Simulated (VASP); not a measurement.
# MgO (Fm-3m) in VASP: single point with PBE+D3(BJ)

Aim: the single point of MgO with PBE+D3(BJ).

Program: VASP 6.6.1. These are calculated values, not measurements. Logs are shortened: lines on timing, memory, paths and dates and some standing lists are left out, and cuts for length are marked.

## (1) The cell of the first run

Symmetry: Fm-3m, No. 225, cubic system. Conventional cell: a = 4.108 Å, b = 4.108 Å, c = 4.108 Å, α = 90.00°, β = 90.00°, γ = 90.00°. Within 2.7 Å of Mg (site symmetry m-3m) lie 6 O at 2.05 Å. Within 2.7 Å of O (site symmetry m-3m) lie 6 Mg at 2.05 Å.

## (2) Single point, PBE+D3(BJ)

INCAR

```
SYSTEM = MgO
ALGO = Normal
EDIFF = 1E-6
ENCUT = 840
GGA = PE
GGA_COMPAT = .False.
ISIF = 2
ISMEAR = 0
IVDW = 12
LASPH = .True.
LCHARG = .False.
LREAL = .False.
LWAVE = .False.
NBANDS = 15
NELM = 120
PREC = Accurate
SIGMA = 0.02
```

KPOINTS

```
k-points
0
Gamma
  10 10 10
  0 0 0
```

POSCAR

```
MgO
1.0
    0.0000000000      2.0539620388      2.0539620388
    2.0539620388      0.0000000000      2.0539620388
    2.0539620388      2.0539620388      0.0000000000
Mg O
1 1
Direct
    0.0000000000      0.0000000000      0.0000000000
    0.5000000000      0.5000000000      0.5000000000
```

Potentials or basis: VASP PAW PBE potentials, release 64 (Mg_sv, O).

Started as:

```sh
cat potpaw_PBE.64/Mg_sv/POTCAR potpaw_PBE.64/O/POTCAR > POTCAR
mpirun -np 1 vasp_std > vasp.out
```

OUTCAR:

```text
SYSTEM = MgO
   EDIFF = 1E-6
   ENCUT = 840
   GGA = PE
   ISIF = 2
   ISMEAR = 0
   IVDW = 12
   LASPH = .True.
   LREAL = .False.
   NELM = 120
   PREC = Accurate
 IVDW          = 12

 ion  position               nearest neighbor table
   1  0.000  0.000  0.000-   2 2.05   2 2.05   2 2.05   2 2.05   2 2.05   2 2.05
   2  0.500  0.500  0.500-   1 2.05   1 2.05   1 2.05   1 2.05   1 2.05   1 2.05

  LATTYP: Found a face centered cubic cell.
 ALAT       =     4.1079240776

  Lattice vectors:

 A1 = (   0.0000000000,   2.0539620388,   2.0539620388)
 A2 = (   2.0539620388,   0.0000000000,   2.0539620388)
 A3 = (   2.0539620388,   2.0539620388,   0.0000000000)

Analysis of symmetry for initial positions (statically):
=====================================================================
 Subroutine PRICEL returns:
 Original cell was already a primitive cell.

 Routine SETGRP: Setting up the symmetry group for a
 face centered cubic supercell.

 Subroutine GETGRP returns: Found 48 space group operations
 (whereof 48 operations were pure point group operations)
 out of a pool of 48 trial point group operations.

The static configuration has the point symmetry O_h .

Analysis of symmetry for dynamics (positions and initial velocities):
=====================================================================
 Subroutine PRICEL returns:
 Original cell was already a primitive cell.

 Routine SETGRP: Setting up the symmetry group for a
 face centered cubic supercell.

 Subroutine GETGRP returns: Found 48 space group operations
 (whereof 48 operations were pure point group operations)
 out of a pool of 48 trial point group operations.

The dynamic configuration has the point symmetry O_h .

 Subroutine INISYM returns: Found 48 space group operations
 (whereof 48 operations are pure point group operations),
 and found     1 'primitive' translations

----------------------------------------------------------------------------------------

                                     Primitive cell

  volume of cell :      17.3303

  direct lattice vectors                    reciprocal lattice vectors
     0.000000000  2.053962039  2.053962039    -0.243431958  0.243431958  0.243431958
     2.053962039  0.000000000  2.053962039     0.243431958 -0.243431958  0.243431958
     2.053962039  2.053962039  0.000000000     0.243431958  0.243431958 -0.243431958

  length of vectors
     2.904740972  2.904740972  2.904740972     0.421636519  0.421636519  0.421636519

  position of ions in fractional coordinates (direct lattice)
     0.000000000  0.000000000  0.000000000
     0.500000000  0.500000000  0.500000000

  ion indices of the primitive-cell ions
   primitive index   ion index
                 1           1
                 2           2

----------------------------------------------------------------------------------------

 KPOINTS: k-points

Automatic generation of k-mesh.
 Grid dimensions read from file:
 generate k-points for:   10   10   10

 Generating k-lattice:

  Cartesian coordinates                     Fractional coordinates (reciprocal lattice)
    -0.024343196  0.024343196  0.024343196     0.100000000  0.000000000  0.000000000
     0.024343196 -0.024343196  0.024343196     0.000000000  0.100000000  0.000000000
     0.024343196  0.024343196 -0.024343196     0.000000000  0.000000000  0.100000000

  Length of vectors
     0.042163652  0.042163652  0.042163652

  Shift w.r.t. Gamma in fractional coordinates (k-lattice)
     0.000000000  0.000000000  0.000000000

 Subroutine IBZKPT returns following result:
 ===========================================

 Found     47 irreducible k-points:

 Following reciprocal coordinates:
            Coordinates               Weight
  0.000000  0.000000  0.000000      1.000000
  0.100000  0.000000  0.000000      8.000000
  0.200000  0.000000  0.000000      8.000000
  0.300000  0.000000  0.000000      8.000000
  0.400000  0.000000  0.000000      8.000000
  0.500000  0.000000  0.000000      4.000000
[... 16 lines left out ...]
  0.300000  0.300000  0.000000      6.000000
  0.400000  0.300000  0.000000     24.000000
 [... further k-points ...]
   k-points           NKPTS =     47   k-points in BZ     NKDIM =     47   number of bands    NBANDS=     15
   number of dos      NEDOS =    301   number of ions     NIONS =      2
   total plane-waves  NPLWV =  21952
   dimension x,y,z NGX =    28 NGY =   28 NGZ =   28
   dimension x,y,z NGXF=    56 NGYF=   56 NGZF=   56
   ions per type =               1   1
   NGX,Y,Z   is equivalent  to a cutoff of  16.03, 16.03, 16.03 a.u.
   NGXF,Y,Z  is equivalent  to a cutoff of  32.05, 32.05, 32.05 a.u.
 SYSTEM =  MgO
   PREC   = accura    normal or accurate (medium, high low for compatibility)
   ISTART =      0    job   : 0-new  1-cont  2-samecut
   ICHARG =      2    charge: 1-file 2-atom 10-const
   ISPIN  =      1    spin polarized calculation?
   LNONCOLLINEAR =      F non collinear calculations
   LSORBIT =      F    spin-orbit coupling
   LASPH  =      T    aspherical Exc in radial PAW
   ENCUT  =  840.0 eV  61.74 Ry    7.86 a.u.   6.86  6.86  6.86*2*pi/ulx,y,z
   NELM   =    120;   NELMIN=  2; NELMDL= -5     # of ELM steps
   EDIFF  = 0.1E-05   stopping-criterion for ELM
   LREAL  =      F    real-space projection
   EDIFFG = 0.1E-04   stopping-criterion for IOM
   NSW    =      0    number of steps for IOM
   IBRION =     -1    ionic relax: 0-MD 1-quasi-New 2-CG
   NFREE  =      0    steps in history (QN), initial steepest desc. (CG)
   ISIF   =      2    stress and relaxation
   ISYM   =      2    0-nonsym 1-usesym 2-fastsym
   POTIM  = 0.5000    time-step for ionic-motion
   TEBEG  =    0.0;   TEEND  =   0.0 temperature during run
   PSTRESS=    0.0 pullay stress
   NELECT =      16.0000    total number of electrons
   NUPDOWN=      -1.0000    fix difference up-down
   EMIN   =  10.00;   EMAX   =-10.00  energy-range for DOS
   EFERMI =   0.00;   METHOD = LEGACY
   ISMEAR =     0;   SIGMA  =   0.02  broadening in eV -4-tet -1-fermi 0-gaus
   EFERMI_NEDOS =   21; number of points for ismear=-14 and -15
   IALGO  =     38    algorithm
   IMIX   =      4    mixing-type and parameters
     AMIX     =   0.40;   BMIX     =  1.00
     AMIX_MAG =   1.60;   BMIX_MAG =  1.00
  volume/ion in A,a.u.               =       8.67        58.48
  Fermi-wavevector in a.u.,A,eV,Ry     =   1.594088  3.012390 34.574009  2.541118
  Thomas-Fermi vector in A             =   2.692217
   LORBIT       =      0    0 simple, 1 ext, 2 COOP (PROOUT), +10 PAW based schemes
   GGA     = PE    functional components
   LHFCALC =     F    Hartree Fock is set to
   AEXX    =    0.0000 exact exchange contribution
   IVDW    =    12    specifies the selected vdW correction
   LEPSILON=     F    determine dielectric tensor
   LRPA    =     F    only Hartree local field effects (RPA)
 non-spin polarized calculation
 Gauss-broadening in eV      SIGMA  =   0.02
  energy-cutoff  :      840.00
  volume of cell :       17.33
 maximum number of plane-waves:       982
   NGX = 13   NGY = 13   NGZ = 13

 number of electron      16.0000006 magnetization

 Free energy of the ion-electron system (eV)
  ---------------------------------------------------
  ext. energy  EPLUGINS =         0.00000000
  ---------------------------------------------------
  free energy    TOTEN  =       -11.77130250 eV

  energy without entropy =      -11.77130250  energy(sigma->0) =      -11.77130250

 E-fermi :   3.8621     XC(G=0): -11.7756

 val. band max:        3.4774948266   @ k =   0.0000   0.0000   0.0000
 cond. band min:       8.9809877892   @ k =   0.0000   0.0000   0.0000
 fundamental gap:      5.5034929625
 Fermi energy:         3.8620600049

 k-point     1 :       0.0000    0.0000    0.0000
  band No.  band energies     occupation
      1     -68.5424      2.00000
      2     -35.2562      2.00000
      3     -35.2562      2.00000
      4     -35.2562      2.00000
      5     -14.1707      2.00000
      6       3.4775      2.00000
      7       3.4775      2.00000
      8       3.4775      2.00000
      9       8.9810      0.00000
     10      19.7079      0.00000
     11      19.7079      0.00000
     12      19.7079      0.00000
     13      23.8261      0.00000
     14      25.6936      0.00000
     15      25.6936      0.00000

 k-point     2 :       0.1000    0.0000    0.0000
  band No.  band energies     occupation
      1     -68.5412      2.00000
      2     -35.2676      2.00000
      3     -35.2572      2.00000
      4     -35.2572      2.00000
      5     -14.0466      2.00000
      6       2.8116      2.00000
      7       3.4002      2.00000
      8       3.4002      2.00000
      9       9.6000      0.00000
     10      18.4365      0.00000
     11      19.9770      0.00000
     12      19.9770      0.00000
     13      25.0762      0.00000
     14      25.0762      0.00000
     15      25.6239      0.00000

 k-point     3 :       0.2000    0.0000    0.0000
  band No.  band energies     occupation
      1     -68.5381      2.00000
      2     -35.2974      2.00000
      3     -35.2601      2.00000
      4     -35.2601      2.00000
      5     -13.7045      2.00000
      6       1.4167      2.00000
      7       3.2047      2.00000
      8       3.2047      2.00000
      9      10.7819      0.00000
     10      16.9486      0.00000
     11      20.5590      0.00000
     12      20.5590      0.00000
     13      24.4213      0.00000
     14      24.4213      0.00000
     15      27.0132      0.00000

 k-point     4 :       0.3000    0.0000    0.0000
  band No.  band energies     occupation
      1     -68.5341      2.00000
      2     -35.3339      2.00000
      3     -35.2636      2.00000
      4     -35.2636      2.00000
      5     -13.2400      2.00000
      6      -0.0135      2.00000
      7       2.9754      2.00000
      8       2.9754      2.00000
      9      11.6315      0.00000
     10      16.4176      0.00000
     11      20.8224      0.00000
     12      20.8224      0.00000
     13      24.8492      0.00000
     14      24.8492      0.00000
     15      26.4500      0.00000
[... 307 lines left out ...]
 k-point    22 :      -0.2000    0.2000    0.0000
  band No.  band energies     occupation
      1     -68.5329      2.00000
      2     -35.3273      2.00000
      3     -35.2852      2.00000
      4     -35.2624      2.00000
      5     -13.1101      2.00000
      6       0.1982      2.00000
      7       2.0262      2.00000
      8       2.9646      2.00000
      9      12.6866      0.00000
     10      15.8010      0.00000
     11      19.4829      0.00000
     12      22.2262      0.00000
     13      22.5248      0.00000
     14      25.7557      0.00000
     15      29.7149      0.00000

 k-point    23 :       0.3000    0.3000    0.0000
  band No.  band energies     occupation
      1     -68.5316      2.00000
      2     -35.3242      2.00000
      3     -35.2814      2.00000
      4     -35.2814      2.00000
      5     -13.0302      2.00000
      6       0.1329      2.00000
      7       2.4672      2.00000
      8       2.4672      2.00000
      9      13.1647      0.00000
     10      14.0647      0.00000
     11      18.7820      0.00000
     12      22.3564      0.00000
     13      22.3564      0.00000
     14      28.4847      0.00000
     15      32.4695      0.00000

 k-point    24 :       0.4000    0.3000    0.0000
  band No.  band energies     occupation
      1     -68.5292      2.00000
      2     -35.3385      2.00000
      3     -35.2888      2.00000
      4     -35.2855      2.00000
      5     -12.7487      2.00000
      6      -0.3312      2.00000
      7       2.0705      2.00000
      8       2.3076      2.00000
      9      13.6160      0.00000
     10      14.1170      0.00000
     11      17.9221      0.00000
     12      22.6807      0.00000
     13      22.9016      0.00000
     14      29.3090      0.00000
     15      32.0268      0.00000

 [... further k-points ...]

------------------------ aborting loop because EDIFF is reached ----------------------------------------

 Edisp (eV)   -0.63348

 E8    (eV) :    -0.2483

  FORCE on cell =-STRESS in cart. coord.  units (eV):
  Direction    XX          YY          ZZ          XY          YZ          ZX
  --------------------------------------------------------------------------------------
  -------------------------------------------------------------------------------------
  Total       1.46368     1.46368     1.46368     0.00000    -0.00000     0.00000
  in kB     135.31621   135.31621   135.31621     0.00000    -0.00000     0.00000
  external pressure =      135.32 kB  Pullay stress =        0.00 kB

 VOLUME and BASIS-vectors are now :
 -----------------------------------------------------------------------------
  energy-cutoff  :      840.00
  volume of cell :       17.33
      direct lattice vectors                 reciprocal lattice vectors
     0.000000000  2.053962039  2.053962039    -0.243431958  0.243431958  0.243431958
     2.053962039  0.000000000  2.053962039     0.243431958 -0.243431958  0.243431958
     2.053962039  2.053962039  0.000000000     0.243431958  0.243431958 -0.243431958

 POSITION                                       TOTAL-FORCE (eV/Angst)
 -----------------------------------------------------------------------------------
      0.00000      0.00000      0.00000         0.000000      0.000000      0.000000
      2.05396      2.05396      2.05396        -0.000000     -0.000000     -0.000000
 -----------------------------------------------------------------------------------
    total drift:                                0.000000      0.000000      0.000000

  FREE ENERGIE OF THE ION-ELECTRON SYSTEM (eV)
  ---------------------------------------------------
  free  energy   TOTEN  =       -12.4047789403 eV

  energy  without entropy=      -12.4047789403  energy(sigma->0) =      -12.40477894
```

It took 23 s on 1 thread of AMD EPYC 7R13 (Zen 3), shared host; peak memory 0.14 GiB.

What came out:

```
Free energy                : -12.4048 eV
Pressure                   : 13.5 GPa
Band gap on the k mesh     : 5.50 eV
Dispersion energy per atom : -0.317 eV
```

Levels at points of the mesh, in eV from the valence-band top:
```
           k point  band 6  band 7  band 8  band 9  band 10  band 11
(0.00, 0.00, 0.00)    0.00    0.00    0.00    5.50    16.23    16.23
(0.50, 0.00, 0.00)   -4.95   -0.74   -0.74    8.39    13.49    17.12
(0.50, 0.50, 0.00)   -4.36   -1.45   -1.45    9.21    10.84    13.92
```

Caveat: the cell stands under pressure. PBE gaps usually lie below the measured ones, often by a third to a half.
